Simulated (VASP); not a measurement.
## Si8C7: single point with PBE0

The system is Si8C7.

```
Si C
1.0
     8.72000    0.00000    0.00000
     0.00000    4.36000    0.00000
     0.00000    0.00000    4.36000
Si C
8 7
Direct
  0.99649 0.99936 0.00089
  0.99884 0.48819 0.49650
  0.24995 0.99463 0.49802
  0.25305 0.49736 0.00763
  0.50238 0.99741 0.99705
  0.49739 0.49713 0.51190
  0.74955 0.00393 0.50956
  0.74628 0.50509 0.99650
  0.12092 0.25779 0.24380
  0.11913 0.74103 0.75508
  0.37082 0.25307 0.75920
  0.37924 0.73976 0.24355
  0.63221 0.25827 0.24214
  0.87178 0.24136 0.75565
  0.87759 0.74463 0.25504
```

- Program: VASP 6.6.1
- Task: single point
- Functional: PBE0
- Potentials or basis: VASP PAW PBE potentials, release 64 (Si, C)
- Cutoff: 520 eV
- k mesh: 1 × 1 × 1
- Occupations: gaussian, width 0.01 eV
- Spin: no spin polarisation

```
Pressure      : -1.8 GPa
Largest force : 2.788 eV/Å
```

Forces in eV/Å, atoms in the order of the input:
```
Si   2.060 -0.388  1.023
Si   1.485  0.773  0.104
Si  -2.017  0.360 -0.192
Si  -2.620  0.146 -0.252
Si  -1.520  0.594  0.549
Si  -1.630 -0.770 -0.697
Si   1.968 -0.742 -1.651
Si   2.624  0.729  0.596
C    0.820 -1.313  0.449
C    0.515  0.201 -0.313
C   -0.120 -1.138 -0.906
C    2.103  0.921  0.733
C   -1.713 -0.869  0.651
C   -2.243  0.976 -0.287
C    0.287  0.519  0.195
```

Stress tensor (GPa, compression positive):
```
-27.18   2.60   0.82
  2.60  12.64  -0.71
  0.82  -0.71   9.06
```

Levels at points of the mesh, in eV from the Fermi level:
```tsv
k point	band 27	band 28	band 29	band 30	band 31	band 32	band 33	band 34
(0.00, 0.00, 0.00)	-3.36	-2.60	-2.42	-0.10	1.20	1.59	2.12	2.52
```

It took 76 s on 1 thread of Intel(R) Xeon(R) Processor (Emerald Rapids), with other jobs on the host, peak memory 0.25 GiB.

Caveat: the k points lie up to 1.44 Å⁻¹ apart, too coarse for converged energies, forces and pressures; the PAW data sets were made with another functional, which shifts forces and pressure a little.
